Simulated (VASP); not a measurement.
Runs of VASP 6.6.1 on ZnO. The structure is hexagonal, space group P6_3mc (No. 186). The conventional cell has a = 3.249 Å, b = 3.249 Å, c = 5.206 Å, α = 90.00°, β = 90.00°, γ = 120.00°. Zn (site symmetry 3m) has 4 O at 1.97 to 1.98 Å within 2.6 Å. O (site symmetry 3m) has 4 Zn at 1.97 to 1.98 Å within 2.6 Å. 

```csv
k mesh,gap on the mesh (eV),pressure (GPa),largest force (eV/Å)
8 × 8 × 5,0.79,5.8,0.07
4 × 4 × 2,0.78,5.8,0.07
10 × 10 × 6,0.79,5.8,0.07
3 × 3 × 2,0.76,(a),0.06
6 × 6 × 4,0.79,5.8,0.07
5 × 5 × 3,0.79,5.8,0.07
```

Alike in all rows: task single point; level PBE; potentials or basis VASP PAW PBE potentials, release 64 (Zn, O); no spin polarisation; cell as given; cutoff (eV) 600; smearing gaussian 0.01 eV.

Q: Fill in the values left out.

A: (a) 6.0.

Caveats: some runs use coarse meshes; semilocal functionals underestimate gaps, and a narrow one can read as zero; the cell stands under pressure (at least some runs).

Run times: 6 timed runs behind this (PBE single point; inputs of 4 atoms) took 12 to 85 s of wall time each (median 24 s), on one MPI rank of Intel Xeon Platinum 8375C (Ice Lake). Launch command: `mpirun -np 1 vasp_std > vasp.out`. The hosts were shared with other jobs.
